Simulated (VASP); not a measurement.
# As in VASP: notebook, part 2 of 2

VASP 6.6.1. The steps go on from the part before.

**3. Single point, PBE**

This run uses another cell than the first one, of 29.49 Å³/atom.

INCAR

```
SYSTEM = As
PREC = Accurate
ENCUT = 500
EDIFF = 1E-6
ISMEAR = 0
SIGMA = 0.1
LREAL = .False.
LASPH = .True.
NELM = 120
ALGO = Normal
ISIF = 2
LWAVE = .False.
LCHARG = .False.
GGA = PE
NBANDS = 12
GGA_COMPAT = .False.
```

KPOINTS

```
regular mesh
0
Gamma
  6 6 4
  0 0 0
```

POSCAR

```
As
1.0
    3.6057301322      0.0000000000      0.0000000000
   -1.7505779073      3.1535656634      0.0000000000
   -0.0617890850     -0.0400672641      5.1870965112
As
2
Direct
    0.6702576681      0.3344637841      0.1336558538
    0.3297423319      0.6655362159      0.8663441462
```

Potentials or basis: VASP PAW PBE potentials, release 64 (As).

Run with:

```console
> cat potpaw_PBE.64/As/POTCAR > POTCAR
> mpirun -np 1 vasp_std > vasp.out
```

OUTCAR:

```text
SYSTEM = As
   PREC = Accurate
   ENCUT = 500
   EDIFF = 1E-6
   ISMEAR = 0
   LREAL = .False.
   LASPH = .True.
   NELM = 120
   ISIF = 2
   GGA = PE

 ion  position               nearest neighbor table
   1  0.670  0.334  0.134-   2 2.50   2 2.52   2 2.52
   2  0.330  0.666  0.866-   1 2.50   1 2.52   1 2.52

  LATTYP: Found a triclinic cell.
 ALAT       =     3.6587656622
 B/A-ratio  =     0.9858156269
 C/A-ratio  =     1.4178604835
 COS(alpha) =     0.0009720530
 COS(beta)  =     0.0126964864
 COS(gamma) =     0.5075052806

  Lattice vectors:

 A1 = (  -1.8551522249,  -3.1535656634,   0.0000000000)
 A2 = (   1.7505779073,  -3.1535656634,   0.0000000000)
 A3 = (  -0.0617890850,  -0.0400672641,   5.1870965112)

Analysis of symmetry for initial positions (statically):
=====================================================================
 Subroutine PRICEL returns:
 Original cell was already a primitive cell.

 Routine SETGRP: Setting up the symmetry group for a
 triclinic supercell.

 Subroutine GETGRP returns: Found  2 space group operations
 (whereof  2 operations were pure point group operations)
 out of a pool of  2 trial point group operations.

The static configuration has the point symmetry S_2 .

[... 168 lines left out ...]
 k-point     1 :       0.0000    0.0000    0.0000
  band No.  band energies     occupation
      1     -11.6572      2.00000
      2      -5.0573      2.00000
      3       0.4217      2.00000
      4       1.6367      2.00000
      5       1.7800      2.00000
      6       4.0422      0.00000
      7       5.1810      0.00000
      8       5.3321      0.00000
      9      10.0024      0.00000
     10      11.7823      0.00000
     11      11.9473      0.00000
     12      12.2495      0.00000
[... 331 lines left out ...]
 k-point    24 :       0.5000    0.0000    0.2500
  band No.  band energies     occupation
      1      -9.2741      2.00000
      2      -7.3049      2.00000
      3      -1.5991      2.00000
      4      -0.0482      2.00000
      5       0.2320      2.00000
      6       3.6836      0.00000
      7       5.1506      0.00000
      8       6.3273      0.00000
      9       8.2244      0.00000
     10      10.7129      0.00000
     11      13.3016      0.00000
     12      14.3706      0.00000

 [... further k-points ...]
[... 5 lines left out ...]
  --------------------------------------------------------------------------------------
  -------------------------------------------------------------------------------------
  Total        0.2068432     -0.0691934      0.0838539     -0.2386687     -0.0021118      0.0248806
  in kB        5.6186543     -1.8795576      2.2777931     -6.4831587     -0.0573646      0.6758519
  external PRESSURE =       2.0056299 kB  Pullay stress =       0.0000000 kB

 VOLUME and BASIS-vectors are now :
 -----------------------------------------------------------------------------
  energy-cutoff  :      500.00
  volume of cell :       58.98
      direct lattice vectors                 reciprocal lattice vectors
     3.605730132  0.000000000  0.000000000     0.277336341  0.153952358  0.004492843
    -1.750577907  3.153565663  0.000000000     0.000000000  0.317101372  0.002449421
    -0.061789085 -0.040067264  5.187096511     0.000000000  0.000000000  0.192786079

 POSITION                                       TOTAL-FORCE (eV/Angst)
 -----------------------------------------------------------------------------------
      1.82300      1.04940      0.69329         0.012679     -0.005610      0.048415
     -0.02964      2.06410      4.49381        -0.012679      0.005610     -0.048415
 -----------------------------------------------------------------------------------
    total drift:                                0.000000     -0.000000      0.000000

  FREE ENERGIE OF THE ION-ELECTRON SYSTEM (eV)
  ---------------------------------------------------
  free  energy   TOTEN  =        -9.3146027846 eV

  energy  without entropy=       -9.3145998595  energy(sigma->0) =       -9.31460132
```

It took 32 s on 1 thread of Intel Xeon 8481C, shared host; peak memory 0.2 GiB.

Results:

```yaml
Free_energy: -9.3146 eV
Pressure: 0.2 GPa
Largest_force: 0.050 eV/Å
```

Forces in eV/Å, atoms in the order of the input:
```
As   0.013 -0.006  0.048
As  -0.013  0.006 -0.048
```

Stress tensor (GPa, compression positive):
```
 0.56 -0.65  0.07
-0.65 -0.19 -0.01
 0.07 -0.01  0.23
```

Levels at points of the mesh, in eV from the Fermi level:
| k point | band 2 | band 3 | band 4 | band 5 | band 6 | band 7 | band 8 | band 9 |
| --- | --- | --- | --- | --- | --- | --- | --- | --- |
| (0.00, 0.00, 0.00) | -7.77 | -2.29 | -1.08 | -0.93 | 1.33 | 2.47 | 2.62 | 7.29 |
| (0.50, 0.00, 0.00) | -10.04 | -4.04 | -2.79 | -2.21 | 0.91 | 1.62 | 3.85 | 4.61 |
| (0.00, 0.50, 0.00) | -10.03 | -4.04 | -2.79 | -2.26 | 0.96 | 1.67 | 3.86 | 4.58 |
| (0.50, 0.50, 0.00) | -10.04 | -4.04 | -3.00 | -2.21 | 0.80 | 1.72 | 3.70 | 4.61 |
| (0.00, 0.00, 0.50) | -8.34 | -1.03 | -0.89 | -0.24 | 0.59 | 2.45 | 2.60 | 5.97 |
| (0.50, 0.00, 0.50) | -10.00 | -4.54 | -2.79 | -2.69 | 1.18 | 3.04 | 3.39 | 7.37 |
| (0.00, 0.50, 0.50) | -10.01 | -4.55 | -2.76 | -2.68 | 1.15 | 2.98 | 3.40 | 7.40 |
| (0.50, 0.50, 0.50) | -10.01 | -4.53 | -2.93 | -2.68 | 0.94 | 2.95 | 3.22 | 7.43 |

**4. Single point, r2SCAN**

This run uses another cell than the first one, of 30.38 Å³/atom.

POSCAR

```
As
1.0
    3.6112321207      0.0000000000      0.0000000000
   -1.8056160604      3.1274187555      0.0000000000
    0.0000000000      0.0000000000      5.3805209241
As
2
Direct
    0.3333333333      0.6666666667      0.8709216537
    0.6666666667      0.3333333333      0.1290783463
```

INCAR.step1

```
PREC = Accurate
ENCUT = 550
ISMEAR = 0
SIGMA = 0.02
LREAL = False
LASPH = True
NELM = 120
NBANDS = 12
GGA = PE
ALGO = Normal
EDIFF = 1E-5
LWAVE = True
LCHARG = False
GGA_COMPAT = False
```

INCAR.step2

```
PREC = Accurate
ENCUT = 550
EDIFF = 1E-6
ISMEAR = 0
SIGMA = 0.02
LREAL = False
LASPH = True
NELM = 120
ALGO = Normal
ISIF = 2
LWAVE = False
LCHARG = True
METAGGA = R2SCAN
LMIXTAU = True
LELF = True
LVHAR = True
NBANDS = 12
ISTART = 1
GGA_COMPAT = False
```

KPOINTS

```
regular mesh
0
Gamma
  12 12 6
```

Run with:

```console
> cat potpaw_PBE.64/As/POTCAR > POTCAR
> cp INCAR.step1 INCAR
> mpirun -np 1 vasp_std > vasp.out
> cp INCAR.step2 INCAR
> mpirun -np 1 vasp_std > vasp.out
```

Wall time 3.2 min (1 thread of Intel Xeon 8481C, shared host); peak memory 0.22 GiB.

It converged, with:

* Free energy: -29.4157 eV
* Pressure: -1.5 GPa
* Largest force: 0.291 eV/Å
* Band gap on the k mesh: 0.99 eV (least direct gap 1.53 eV)

Forces on the atoms (eV/Å):
```
As   0.000  0.000  0.291
As   0.000  0.000 -0.291
```

Levels at points of the mesh, in eV from the valence-band top:
```
           k point  band 3  band 4  band 5  band 6  band 7  band 8
(0.00, 0.00, 0.00)   -1.76   -0.55   -0.55    2.19    3.21    3.21
(0.50, 0.00, 0.00)   -3.77   -2.50   -1.89    1.65    2.45    4.49
(0.00, 0.00, 0.50)   -0.52   -0.52    0.00    1.53    3.20    3.20
(0.50, 0.00, 0.50)   -4.16   -2.46   -2.25    1.85    3.59    4.13
```

Caveat: the PAW data sets were made with another functional, which shifts forces and pressure a little.

**5. Overview**

```csv
task,level,cell,k mesh,cutoff (eV),smearing,gap on the mesh (eV),pressure (GPa),largest force (eV/Å)
relaxation of cell and atoms,PBE,"relaxed from a = 3.375, b = 3.375, c = 4.350 Å, angles 90.0, 90.0, 120.0°, 2 atoms, atomic positions A",6 × 6 × 4,500,gaussian 0.1 eV,none,-0.1,-
single point,PBE,"a = 3.606, b = 3.607, c = 5.188 Å, angles 90.1, 90.7, 119.0°, 2 atoms, atomic positions B",6 × 6 × 4,500,gaussian 0.1 eV,-,0.2,0.05
single point,r2SCAN,"a = 3.611, b = 3.611, c = 5.381 Å, angles 90.0, 90.0, 120.0°, 2 atoms, atomic positions C",12 × 12 × 6,550,gaussian 0.02 eV,0.99,-1.5,0.29
```

Alike in all rows: potentials or basis VASP PAW PBE potentials, release 64 (As); no spin polarisation.

Caveats: some runs use coarse meshes; the volume moved by over 15 % at a fixed basis, so the end points are rough (at least some runs); this functional lacks dispersion, which binds layers or chains, so the pressure and a relaxed spacing across them are unreliable (at least some runs); the PAW data sets were made with another functional, which shifts forces and pressure a little (at least some runs).

Absolute energies hang on the potentials; compare differences alone.
